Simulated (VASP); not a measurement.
# TaN (Fm-3m) in VASP: further runs, part 2 of 2

VASP 6.6.1.

**4. Relaxation of cell and atoms, LDA**

This run uses another cell than the first one, of 10.81 Å³/atom.

File INCAR:

```
SYSTEM = TaN
PREC = Accurate ; ENCUT = 600
EDIFF = 1E-7 ; ISMEAR = 0
SIGMA = 0.1 ; LREAL = .False.
LASPH = .True. ; NELM = 120
ALGO = Normal ; ISIF = 3
LWAVE = .False. ; LCHARG = .False.
GGA = CA ; IBRION = 2
NSW = 100 ; EDIFFG = -0.05
GGA_COMPAT = .False. ; NELMIN = 4
```

File KPOINTS:

```
regular mesh
0
Gamma
  8 8 8
  0 0 0
```

File POSCAR:

```
TaN
1.0
    0.0000000000      2.2113230000      2.2113230000
    2.2113230000      0.0000000000      2.2113230000
    2.2113230000      2.2113230000      0.0000000000
Ta N
1 1
Direct
    0.5000000000      0.5000000000      0.5000000000
    0.0000000000      0.0000000000      0.0000000000
```

Potentials or basis: VASP PAW LDA potentials, release 64 (Ta_pv, N).

Run with:

```sh
> cat potpaw_LDA.64/Ta_pv/POTCAR potpaw_LDA.64/N/POTCAR > POTCAR
> mpirun -np 1 vasp_std > vasp.out
```

OUTCAR:

```text
SYSTEM = TaN
   PREC = Accurate
   ENCUT = 600
   EDIFF = 1E-7
   ISMEAR = 0
   LREAL = .False.
   LASPH = .True.
   NELM = 120
   ISIF = 3
   GGA = CA
   IBRION = 2
   NSW = 100
   EDIFFG = -0.05
   NELMIN = 4

 ion  position               nearest neighbor table
   1  0.500  0.500  0.500-   2 2.21   2 2.21   2 2.21   2 2.21   2 2.21   2 2.21
   2  0.000  0.000  0.000-   1 2.21   1 2.21   1 2.21   1 2.21   1 2.21   1 2.21

  LATTYP: Found a face centered cubic cell.
 ALAT       =     4.4226460000

  Lattice vectors:

 A1 = (   0.0000000000,   2.2113230000,   2.2113230000)
 A2 = (   2.2113230000,   0.0000000000,   2.2113230000)
 A3 = (   2.2113230000,   2.2113230000,   0.0000000000)

Analysis of symmetry for initial positions (statically):
=====================================================================
 Subroutine PRICEL returns:
 Original cell was already a primitive cell.

 Routine SETGRP: Setting up the symmetry group for a
 face centered cubic supercell.

 Subroutine GETGRP returns: Found 48 space group operations
 (whereof 48 operations were pure point group operations)
 out of a pool of 48 trial point group operations.

The static configuration has the point symmetry O_h .

Analysis of symmetry for dynamics (positions and initial velocities):
=====================================================================
 Subroutine PRICEL returns:
 Original cell was already a primitive cell.

[... 166 lines left out ...]
  in kB     -152.5807390   -152.5807390   -152.5807390     -0.0000000     -0.0000000      0.0000000
  external PRESSURE =    -152.5807390 kB  Pullay stress =       0.0000000 kB
[... 23 lines left out ...]
--------------------------------------- Ionic step        2  -------------------------------------------

 number of electron      16.0000002 magnetization

 E-fermi :  11.0753     XC(G=0): -14.4116

 val. band max:       11.0658617767   @ k =   0.0000   0.0000   0.0000
 cond. band min:      11.2833551593   @ k =  -0.3750   0.2500   0.1250
 fundamental gap:      0.2174933826
 Fermi energy:        11.0752591065

 k-point     1 :       0.0000    0.0000    0.0000
  band No.  band energies     occupation
      1     -24.2586      2.00000
      2     -24.2586      2.00000
      3     -24.2586      2.00000
      4      -8.6945      2.00000
      5       6.8857      2.00000
      6       6.8857      2.00000
      7       6.8857      2.00000
      8       8.4868      2.00000
      9       8.4868      2.00000
     10       8.4868      2.00000
     11      11.0659      1.10573
     12      11.0659      1.10573
[... 380 lines left out ...]
--------------------------------------- Ionic step        3  -------------------------------------------

 number of electron      16.0000001 magnetization

 Free energy of the ion-electron system (eV)
  ---------------------------------------------------
  ext. energy  EPLUGINS =         0.00000000
  ---------------------------------------------------
  free energy    TOTEN  =       -24.12744364 eV

  energy without entropy =      -24.12433108  energy(sigma->0) =      -24.12588736

 E-fermi :   9.7535     XC(G=0): -13.8038

 val. band max:        9.7110050000   @ k =   0.0000   0.0000   0.0000
 cond. band min:       9.9271009523   @ k =  -0.3750   0.2500   0.1250
 fundamental gap:      0.2160959523
 Fermi energy:         9.7534524517

 k-point     1 :       0.0000    0.0000    0.0000
  band No.  band energies     occupation
      1     -25.7984      2.00000
      2     -25.7984      2.00000
      3     -25.7984      2.00000
      4      -9.1173      2.00000
      5       5.8652      2.00000
      6       5.8652      2.00000
      7       5.8652      2.00000
      8       7.4990      2.00000
      9       7.4990      2.00000
     10       7.4990      2.00000
     11       9.7110      1.45169
     12       9.7110      1.45169
[... 374 lines left out ...]
  FREE ENERGIE OF THE ION-ELECTRON SYSTEM (eV)
  ---------------------------------------------------
  free  energy   TOTEN  =       -24.1274436444 eV

  energy  without entropy=      -24.1243310751  energy(sigma->0) =      -24.12588736

 reached required accuracy - stopping structural energy minimisation
```

It took 25 s on 1 thread of Intel Xeon Platinum 8259CL at 2.50GHz (Skylake/Cascade Lake), shared host; peak memory 0.16 GiB.

Results:

| Property | Result |
| --- | --- |
| Free energy | -24.1274 eV |
| Relaxed volume | 10.36 Å³/atom |
| Relaxed cell | a = 3.082 Å, b = 3.082 Å, c = 3.082 Å, α = 60.00°, β = 60.00°, γ = 60.00° |
| Space group after relaxing (to 0.1 Å) | Fm-3m (No. 225) |
| Energy gained by relaxing | 23.7 meV/atom |
| Ionic steps | 3 |
| Pressure after relaxing | -0.7 GPa |

Step by step:
| step | energy change (eV) | largest force (eV/Å) | pressure (GPa) | volume (Å³) |
| --- | --- | --- | --- | --- |
| 1 | 0.0000 | 0.0000 | -15.26 | 21.63 |
| 2 | 0.2592 | 0.0000 | 51.26 | 18.56 |
| 3 | -0.0473 | 0.0000 | -0.68 | 20.71 |

Final structure:
```
Ta N
1.0
     0.00000    2.17964    2.17964
     2.17964    0.00000    2.17964
     2.17964    2.17964    0.00000
Ta N
1 1
Cartesian
  2.1796 2.1796 2.1796
  0.0000 0.0000 0.0000
```

Levels at points of the mesh, in eV from the Fermi level:
| k point | band 6 | band 7 | band 8 | band 9 | band 10 | band 11 |
| --- | --- | --- | --- | --- | --- | --- |
| (0.00, 0.00, 0.00) | -3.89 | -3.89 | -2.25 | -2.25 | -2.25 | -0.04 |
| (0.50, 0.00, 0.00) | -7.81 | -7.81 | 1.92 | 1.92 | 2.03 | 3.99 |
| (0.50, 0.50, 0.00) | -5.70 | -4.67 | -4.67 | 2.09 | 3.64 | 3.64 |

Caveat: the highest band is partly filled, so the run has too few bands; spin-orbit coupling is left out, which moves the levels of the heavy elements.

**5. Overview**

```tsv
task	cell	k mesh	gap on the mesh (eV)	pressure (GPa)
single point	a = 3.075 Å, angles 60.0°, 2 atoms	16 × 16 × 16	none	2.0
relaxation of cell and atoms	relaxed from a = 3.076 Å, angles 60.0°, 2 atoms	16 × 16 × 16	none	0.0
relaxation of cell and atoms	relaxed from a = 3.127 Å, angles 60.0°, 2 atoms	8 × 8 × 8	-	-0.7
```

Alike in all rows: level LDA; potentials or basis VASP PAW LDA potentials, release 64 (Ta_pv, N); no spin polarisation; cutoff (eV) 600; smearing gaussian 0.1 eV.

Caveats: spin-orbit coupling is left out, which moves the levels of the heavy elements; the highest band is partly filled, so the run has too few bands (at least some runs).

Total energies depend on the potentials used, so only differences within one code and one set of settings carry meaning.
